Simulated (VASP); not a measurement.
# Al3C in VASP: further runs

Al3C is run at these levels: PBE+D3(BJ), PBE; tasks: single point.

Everything below comes from runs of VASP 6.6.1. Logs are shortened: lines on timing, memory, paths and dates and some standing lists are left out, and cuts for length are marked.

### 1 The cell of the first run

The cell holds a slab with vacuum, 4 atoms: a = 2.857 Å, b = 2.857 Å, c = 19.675 Å, α = 90.00°, β = 90.00°, γ = 90.00°.

### 2 Single point, PBE+D3(BJ)

INCAR reads:

```
PREC     = Accurate       # precision mode
ENCUT    = 520            # plane-wave cutoff, eV
EDIFF    = 1E-6           # SCF threshold, eV
ISMEAR   = 1              # smearing method
SIGMA    = 0.1            # smearing width, eV
LREAL    = F              # projectors in reciprocal space
LASPH    = T              # aspherical terms in the spheres
NELM     = 120            # most SCF steps
ALGO     = Normal         # electronic algorithm
ISIF     = 2              # what is computed and relaxed
LWAVE    = F              # write WAVECAR
LCHARG   = F              # write CHGCAR
LDIPOL   = T            
IDIPOL   = 3            
DIPOL    = 0.5 0.5 0.352
GGA      = PE             # functional
IVDW     = 12             # dispersion correction
NBANDS   = 14             # bands
ISYM     = 0            
GGA_COMPAT= F            
NELMDL   = -8
```

KPOINTS reads:

```
regular mesh
0
Gamma
  9 9 1
```

POSCAR reads:

```
Al3C
1.0
    2.8567582918      0.0000000000      0.0000000000
    0.0000000000      2.8567582918      0.0000000000
    0.0000000000      0.0000000000     19.6746954317
Al C
3 1
Direct
    0.5000000000      0.5000000000      0.2033068321
    0.0000000000      0.0000000000      0.3092728609
    0.5000000000      0.5000000000      0.4154928578
    0.6666666667      1.0000000000      0.4779995561
```

Potentials or basis: VASP PAW PBE potentials, release 64 (Al, C).

The run is started by

```console
$ cat potpaw_PBE.64/Al/POTCAR potpaw_PBE.64/C/POTCAR > POTCAR
$ mpirun -np 1 vasp_std > vasp.out
```

OUTCAR:

```text
PREC = Accurate
   ENCUT = 520
   EDIFF = 1E-6
   ISMEAR = 1
   LREAL = F
   LASPH = T
   NELM = 120
   ISIF = 2
   GGA = PE
   IVDW = 12
   ISYM = 0
   NELMDL = -8
 IVDW          = 12

 ion  position               nearest neighbor table
   1  0.500  0.500  0.203-   2 2.90   2 2.90   2 2.90   2 2.90
   2  0.000  0.000  0.309-   1 2.90   1 2.90   1 2.90   1 2.90   3 2.91   3 2.91   3 2.91   3 2.91

   3  0.500  0.500  0.415-   4 1.94   4 1.94   2 2.91   2 2.91   2 2.91   2 2.91
   4  0.667  0.000  0.478-   3 1.94   3 1.94

IMPORTANT INFORMATION: All symmetrisations will be switched off!
NOSYMM: (Re-)initialisation of all symmetry stuff for point group C_1.

----------------------------------------------------------------------------------------

                                     Primitive cell

  volume of cell :     160.5665

  direct lattice vectors                    reciprocal lattice vectors
     2.856758292  0.000000000  0.000000000     0.350047116  0.000000000  0.000000000
     0.000000000  2.856758292  0.000000000     0.000000000  0.350047116  0.000000000
     0.000000000  0.000000000 19.674695432     0.000000000  0.000000000  0.050826708

  length of vectors
     2.856758292  2.856758292 19.674695432     0.350047116  0.350047116  0.050826708

  position of ions in fractional coordinates (direct lattice)
     0.500000000  0.500000000  0.203306832
     0.000000000  0.000000000  0.309272861
     0.500000000  0.500000000  0.415492858
     0.666666667  0.000000000  0.477999556

  ion indices of the primitive-cell ions
   primitive index   ion index
                 1           1
                 2           2
                 3           3
                 4           4

----------------------------------------------------------------------------------------

 KPOINTS: regular mesh

Automatic generation of k-mesh.
 Grid dimensions read from file:
 generate k-points for:    9    9    1

 Generating k-lattice:

  Cartesian coordinates                     Fractional coordinates (reciprocal lattice)
     0.038894124  0.000000000  0.000000000     0.111111111  0.000000000  0.000000000
     0.000000000  0.038894124  0.000000000     0.000000000  0.111111111  0.000000000
     0.000000000  0.000000000  0.050826708     0.000000000  0.000000000  1.000000000

  Length of vectors
     0.038894124  0.038894124  0.050826708

  Shift w.r.t. Gamma in fractional coordinates (k-lattice)
     0.000000000  0.000000000  0.000000000

[... 67 lines left out ...]
   IALGO  =     38    algorithm
   IMIX   =      4    mixing-type and parameters
     AMIX     =   0.40;   BMIX     =  1.00
     AMIX_MAG =   1.60;   BMIX_MAG =  1.00
  volume/ion in A,a.u.               =      40.14       270.89
  Fermi-wavevector in a.u.,A,eV,Ry     =   0.708224  1.338350  6.824437  0.501582
  Thomas-Fermi vector in A             =   1.794483
   LORBIT       =      0    0 simple, 1 ext, 2 COOP (PROOUT), +10 PAW based schemes
   GGA     = PE    functional components
   LHFCALC =     F    Hartree Fock is set to
   AEXX    =    0.0000 exact exchange contribution
   IVDW    =    12    specifies the selected vdW correction
   LEPSILON=     F    determine dielectric tensor
   LRPA    =     F    only Hartree local field effects (RPA)
 non-spin polarized calculation
 Methfessel and Paxton  Order N= 1 SIGMA  =   0.10
  energy-cutoff  :      520.00
  volume of cell :      160.57
 maximum number of plane-waves:      4361
 NGX is ok and might be reduce to    24

 number of electron      13.0000000 magnetization

 dipolmoment           0.000000      0.000000      0.122609 electrons x Angstroem

 Free energy of the ion-electron system (eV)
  ---------------------------------------------------
  ext. energy  EPLUGINS =         0.00000000
  ---------------------------------------------------
  free energy    TOTEN  =       -15.67128112 eV

  energy without entropy =      -15.67019886  energy(sigma->0) =      -15.67092037

 E-fermi :  -0.9908     XC(G=0):  -4.6584

 val. band max:       -1.0216003990   @ k =   0.1111   0.1111   0.0000
 cond. band min:      -0.9571655316   @ k =   0.2222   0.4444   0.0000
 fundamental gap:      0.0644348675
 Fermi energy:        -0.9907600069

 k-point     1 :       0.0000    0.0000    0.0000
  band No.  band energies     occupation
      1     -12.9606      2.00000
      2     -10.8007      2.00000
      3      -8.0859      2.00000
      4      -4.6698      2.00000
      5      -2.0135      2.00000
      6      -0.1502     -0.00000
      7       0.7765     -0.00000
      8       1.3322      0.00000
      9       3.1864      0.00000
     10       4.4452      0.00000
     11       5.3197      0.00000
     12       5.5440      0.00000
     13       5.6096      0.00000
     14       5.7492      0.00000
[... 377 lines left out ...]
      1     -11.6712      2.00000
      2      -9.1066      2.00000
      3      -6.4857      2.00000
      4      -3.1952      2.00000
      5      -2.6215      2.00000
      6      -1.5621      2.00000
      7      -0.7363     -0.00190
      8      -0.1554     -0.00000
      9       1.2555      0.00000
     10       2.1992      0.00000
     11       2.8918      0.00000
     12       3.8223      0.00000
     13       4.8787      0.00000
     14       5.6424      0.00000

 [... further k-points ...]

------------------------ aborting loop because EDIFF is reached ----------------------------------------

 vacuum level on the upper side and lower side of the slab       (xc-potential included)         1.306        -1.371

 Edisp (eV)   -0.82976

 E8    (eV) :    -0.3685

  FORCE on cell =-STRESS in cart. coord.  units (eV):
  Direction    XX          YY          ZZ          XY          YZ          ZX
  --------------------------------------------------------------------------------------
  -------------------------------------------------------------------------------------
  Total      -3.09044    -0.73036    -0.12468    -0.00000     0.00000     0.90134
  in kB     -30.83725    -7.28778    -1.24408    -0.00000     0.00000     8.99379
  external pressure =      -13.12 kB  Pullay stress =        0.00 kB

 VOLUME and BASIS-vectors are now :
 -----------------------------------------------------------------------------
  energy-cutoff  :      520.00
  volume of cell :      160.57
      direct lattice vectors                 reciprocal lattice vectors
     2.856758292  0.000000000  0.000000000     0.350047116  0.000000000  0.000000000
     0.000000000  2.856758292  0.000000000     0.000000000  0.350047116  0.000000000
     0.000000000  0.000000000 19.674695432     0.000000000  0.000000000  0.050826708

 POSITION                                       TOTAL-FORCE (eV/Angst)
 -----------------------------------------------------------------------------------
      1.42838      1.42838      4.00000        -0.001259      0.000000     -0.030219
      0.00000      0.00000      6.08485         0.020431     -0.000000      0.078600
      1.42838      1.42838      8.17470        -0.782552      0.000000      0.015847
      1.90451      0.00000      9.40450         0.763381     -0.000000     -0.064229
 -----------------------------------------------------------------------------------
    total drift:                               -0.000108     -0.000000     -0.000010

  FREE ENERGIE OF THE ION-ELECTRON SYSTEM (eV)
  ---------------------------------------------------
  free  energy   TOTEN  =       -16.5010430868 eV

  energy  without entropy=      -16.4999608330  energy(sigma->0) =      -16.50068234

 vacuum level on the upper side and lower side of the slab         5.939         3.189
```

OSZICAR:

```text
N       E                     dE             d eps       ncg     rms          rms(c)
DAV:   1     0.417484680626E+02    0.41748E+02   -0.42055E+03  1148   0.647E+02
DAV:   2    -0.114882209812E+02   -0.53237E+02   -0.49348E+02  1640   0.117E+02
DAV:   3    -0.173521522786E+02   -0.58639E+01   -0.55350E+01  1546   0.351E+01
[... 19 lines left out ...]
DAV:  23    -0.156712544090E+02   -0.27808E-04   -0.25717E-06  1300   0.498E-03    0.153E-03
DAV:  24    -0.156712743328E+02   -0.19924E-04   -0.16178E-06  1246   0.369E-03    0.911E-04
DAV:  25    -0.156712796460E+02   -0.53132E-05   -0.43775E-07  1122   0.230E-03    0.514E-04
DAV:  26    -0.156712806762E+02   -0.10302E-05   -0.56624E-08  1028   0.108E-03    0.238E-04
DAV:  27    -0.156712811173E+02   -0.44112E-06   -0.45283E-08  1028   0.773E-04
   1 F= -.16501043E+02 E0= -.16500682E+02  d E =-.108225E-02
```

stdout:

```text
POSCAR found type information on POSCAR AlC
 POSCAR found :  2 types and       4 ions
 scaLAPACK will be used
 LDA part: xc-table for (Slater+PW92), standard interpolation
 POSCAR, INCAR and KPOINTS ok, starting setup
 FFT: planning ... GRIDC
 FFT: planning ... GRID_SOFT
 FFT: planning ... GRID
 WAVECAR not read
 entering main loop
```

Wall time 2 min (1 thread of Intel Xeon (Emerald Rapids), shared host); peak memory 0.31 GiB.

What came out:

```
Free energy                : -16.5010 eV
Largest force              : 0.783 eV/Å
Band gap on the k mesh     : zero (an odd number of electrons rules out a gap without spin polarisation)
Dispersion energy per atom : -0.207 eV
```

Forces in eV/Å, atoms in the order of the input:
```
Al  -0.001  0.000 -0.030
Al   0.020  0.000  0.079
Al  -0.783  0.000  0.016
C    0.763  0.000 -0.064
```

Caveat: three body term missing.

### 3 Single point, PBE

INCAR reads:

```
SYSTEM = Al3C
ALGO = Normal ; DIPOL = 0.5 0.5 0.333
EDIFF = 1E-6 ; ENCUT = 520
GGA = PE ; GGA_COMPAT = .FALSE.
IDIPOL = 3 ; ISIF = 2
ISMEAR = 0 ; LASPH = .TRUE.
LCHARG = .TRUE. ; LDIPOL = .TRUE.
LELF = .TRUE. ; LREAL = .FALSE.
LVACPOTAV = .TRUE. ; LVHAR = .TRUE.
LWAVE = .FALSE. ; NBANDS = 14
NELM = 120 ; NELMDL = -8
PREC = Accurate ; SIGMA = 0.1
```

KPOINTS reads:

```
k-points
0
G
  9 9 1
  0 0 0
```

POSCAR: that of step 2 with these lines changed.

```diff
@@ -11,2 +11,2 @@
     0.5000000000      0.5000000000      0.4154928578
-    0.6666666667      1.0000000000      0.4779995561
+    0.8333333333      1.0000000000      0.4051590080
```

Potentials or basis: VASP PAW PBE potentials, release 64 (Al, C).

The run is started by

```console
$ cat potpaw_PBE.64/Al/POTCAR potpaw_PBE.64/C/POTCAR > POTCAR
$ mpirun -np 1 vasp_std > vasp.out
```

Wall time 1.8 min (1 thread of Intel Xeon 8481C, shared host); peak memory 0.29 GiB.

It converged, with:

```yaml
Free_energy: -17.3677 eV
Largest_force: 5.652 eV/Å
Band_gap_on_the_k_mesh: zero (an odd number of electrons rules out a gap without spin polarisation)
```

Forces on the atoms (eV/Å):
```
Al  -0.092  0.000  0.453
Al  -0.077  0.000 -1.066
Al  -5.483  0.000  0.608
C    5.652  0.000  0.006
```

Levels at points of the mesh, in eV from the Fermi level:
| k point | band 3 | band 4 | band 5 | band 6 | band 7 | band 8 | band 9 | band 10 |
| --- | --- | --- | --- | --- | --- | --- | --- | --- |
| (0.00, 0.00, 0.00) | -6.39 | -3.39 | -1.10 | -0.52 | 0.54 | 2.26 | 3.31 | 4.16 |

The gap in the log of VASP goes by the Fermi energy; the results here count the filled bands.